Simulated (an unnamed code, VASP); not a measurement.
# Se: VASP beside the unnamed code

The input INCAR:

```
SYSTEM = Se
ALGO = Normal
EDIFF = 1E-8
ENCUT = 520
GGA = PE
ISIF = 2
ISMEAR = -1
LASPH = .TRUE.
LCHARG = .FALSE.
LEFG = .TRUE.
LREAL = .FALSE.
LWAVE = .FALSE.
NBANDS = 27
NELM = 80
PREC = Accurate
SIGMA = 0.01
```

The input KPOINTS:

```
k-points
0
G
  6 6 6
  0 0 0
```

File POSCAR:

```
Se
1.0
    5.6428711972      3.2579132047      1.4664214464
   -5.6428711972      3.2579132047      1.4664214464
    0.0000000000     -6.5158264094      1.4664214464
Se
6
Direct
    0.2806600000      0.1625100000      0.9181800000
    0.9181800000      0.2806600000      0.1625100000
    0.1625100000      0.9181800000      0.2806600000
    0.7193400000      0.8374900000      0.0818200000
    0.0818200000      0.7193400000      0.8374900000
    0.8374900000      0.0818200000      0.7193400000
```

Input for the unnamed code:

```yaml
crystal:
  lattice:
    - [5.6428711972, 3.2579132047, 1.4664214464]
    - [-5.6428711972, 3.2579132047, 1.4664214464]
    - [0.0, -6.5158264094, 1.4664214464]
  atoms:
    - { symbol: Se, position: [0.28066, 0.16251, 0.91818] }
    - { symbol: Se, position: [0.91818, 0.28066, 0.16251] }
    - { symbol: Se, position: [0.16251, 0.91818, 0.28066] }
    - { symbol: Se, position: [0.71934, 0.83749, 0.08182] }
    - { symbol: Se, position: [0.08182, 0.71934, 0.83749] }
    - { symbol: Se, position: [0.83749, 0.08182, 0.71934] }
kpoints:
  mp_grid: { grid: [6, 6, 6] }
scf:
  occupations: { method: fermi_dirac, width: 0.01 }
hamiltonian:
  xc: pbe
  pseudopotentials: { kind: all_electron, datasets: crystal }
output:
  forces: true
  stress: true
  eigenvalues: true
  efg: { contact_densities: true }
```

Change from the starting cell: volume scaled by 0.98, crystal datasets.

Alike in both runs: task electric field gradients; functional PBE; k mesh 6 × 6 × 6; occupations fermi-dirac, width 0.01 eV; no spin polarisation.

|  | VASP | unnamed code |
| --- | --- | --- |
| version | VASP 6.6.1 | unnamed code |
| potentials or method | VASP PAW PBE potentials, release 64 (Se), cutoff 520 eV | all-electron PAW with datasets made for the crystal, scalar-relativistic |

```csv
,VASP,unnamed code,unnamed code less VASP
gap on the k mesh at the Fermi level (eV),1.23,1.24,+0.013
pressure (GPa),4.1,3.9,-0.17
"traceless stress, the component that is largest in VASP (GPa)",-0.76,-0.70,+0.058
rms of the force components (eV/Å),0.432,0.405,-0.0269
size of Vzz on the site where it differs most (V/Å²),549.7,572.8,+23.10
```

Atom by atom the forces differ by 0.027 eV/Å (rms over components). The unnamed code ran all-electron here, and VASP with PAW potentials.

How long it took:

- unnamed code: 8.2 s of wall time on 2 threads of an Intel Xeon Platinum 8488C (Sapphire Rapids), started by `dft run input.yaml --threads 2 --pin off --max-ram 6144MiB --backend cpu --events-out ev --progress --plain --runs-dir out`.

Each run was timed once on a shared host, so it is rough. A run may also have computed things that aren't shown. The unnamed code was a development build. These times show the scale of the cost.
